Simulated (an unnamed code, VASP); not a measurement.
**One calculation of WS2, two programs**

INCAR

```
PREC = Accurate ; ENCUT = 500
EDIFF = 1E-6 ; ISMEAR = 0
SIGMA = 0.05 ; LREAL = False
LASPH = True ; NELM = 120
ALGO = Normal ; ISIF = 2
LWAVE = False ; LCHARG = False
NBANDS = 20 ; GGA_COMPAT = False
```

File KPOINTS:

```
regular mesh
0
Gamma
  12 12 2
```

Contents of POSCAR:

```
WS2
1.0
    3.1835163552      0.0000000000      0.0000000000
   -1.5917581776      2.7570060369      0.0000000000
    0.0000000000      0.0000000000     16.9505778900
W S
1 2
Direct
    0.3333333333      0.6666666667      0.0000000000
    0.7717726200      0.4102762314      0.8991502342
    0.6666666667      0.3333333333      0.0920005100
```

Input for the unnamed code:

```yaml
crystal:
  lattice:
    - [3.1835163552, 0.0, 0.0]
    - [-1.5917581776, 2.7570060369, 0.0]
    - [0.0, 0.0, 16.95057789]
  atoms:
    - { symbol: W, position: [0.3333333333, 0.6666666667, 0.0] }
    - { symbol: S, position: [0.77177262, 0.4102762314, 0.8991502342] }
    - { symbol: S, position: [0.6666666667, 0.3333333333, 0.09200051] }
basis:
  ecutwfc: 420
kpoints:
  mp_grid: { grid: [12, 12, 2] }
hamiltonian:
  xc: lda
scf:
  occupations: { method: gaussian, width: 0.05 }
output:
  forces: true
  stress: true
  eigenvalues: true
```

Alike in both runs: task single point; functional LDA; k mesh 12 × 12 × 2; occupations gaussian, width 0.05 eV; no spin polarisation.

```csv
,VASP,unnamed code
version,VASP 6.6.1,unnamed code
potentials or method,"VASP PAW LDA potentials, release 64 (W_sv, S)","scalar-relativistic, plane waves, PAW"
plane-wave cutoff (eV),500,420
valence electrons in the cell,26,26
```

The unnamed code gave:

```
gap on the k mesh at the Fermi level (eV) : 1.52
least direct gap on the mesh (eV)         : 1.89
rms of the force components (eV/Å)        : 1.287
```

Task: What did VASP give for the same quantities?

Result: gap on the k mesh at the Fermi level (eV): 1.53; least direct gap on the mesh (eV): 1.90; rms of the force components (eV/Å): 1.284.

LDA's correlation is that of Perdew and Zunger in VASP and of Perdew and Wang (1992) in the unnamed code. Atom by atom the forces differ by 0.021 eV/Å (rms over components).

Neither program's run includes spin-orbit coupling.

How long it took:

|  | unnamed code | VASP |
| --- | --- | --- |
| wall time | 30 s | not given |
| run on | 1 thread | 1 core |
| processor | Intel Xeon at 2.7 GHz | Intel Xeon 6975P-C (Granite Rapids) |
| launch command | `dft run input.yaml --threads 1 --pin off --max-ram 2560MiB --backend cpu --events-out ev --progress --plain --runs-dir out` | `mpirun -np 1 vasp_std > vasp.out` |

Each run was timed once on a host shared with other jobs, which can slow it. A run may also have computed things that aren't shown. The unnamed code was a development build. These times show the scale of the cost.
